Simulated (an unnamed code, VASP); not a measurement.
**One calculation of Rb, two programs**

```xyz
1
Lattice="-2.8025 2.8025 2.8025 2.8025 -2.8025 2.8025 2.8025 2.8025 -2.8025" Properties=species:S:1:pos:R:3 pbc="T T T"
Rb    0.0000    0.0000    0.0000
```

Alike in both runs: functional r2SCAN; dispersion rVV10; k mesh 6 × 6 × 6; occupations methfessel-paxton of order 1, width 0.1 eV; no spin polarisation.

|  | VASP | unnamed code |
| --- | --- | --- |
| version | VASP 6.6.1 | unnamed code |
| potentials or method | VASP PAW PBE potentials, release 64 (Rb_sv) | unnamed-code PAW |
| plane-wave cutoff (eV) | 520 | 500 |
| valence electrons in the cell | 9 | 9 |
| task | single point | density of states |

|  | VASP | unnamed code | unnamed code less VASP |
| --- | --- | --- | --- |
| gap on the k mesh at the Fermi level (eV) | none | none | - |
| pressure (GPa) | 0.2 | 0.1 | -0.01 |

VASP's potentials were made for PBE, not for r2SCAN. A gap of «none» marks a metal or a gap that the smearing closes.

Time and hardware:

|  | VASP | unnamed code |
| --- | --- | --- |
| wall time | not given | 6.9 s |
| run on | 1 core | 1 thread |
| processor | AMD EPYC 7R13 (Zen 3) | Arm Neoverse V2 |
| launch command | `mpirun -np 1 vasp_std > vasp.out` | `dft run input.yaml --threads 1 --pin off --max-ram 2560MiB --backend cpu --events-out ev --progress --plain --runs-dir out` |

Each run was timed once on a shared host, so it is rough. A time includes anything else that the run computed. The unnamed code was a development build.
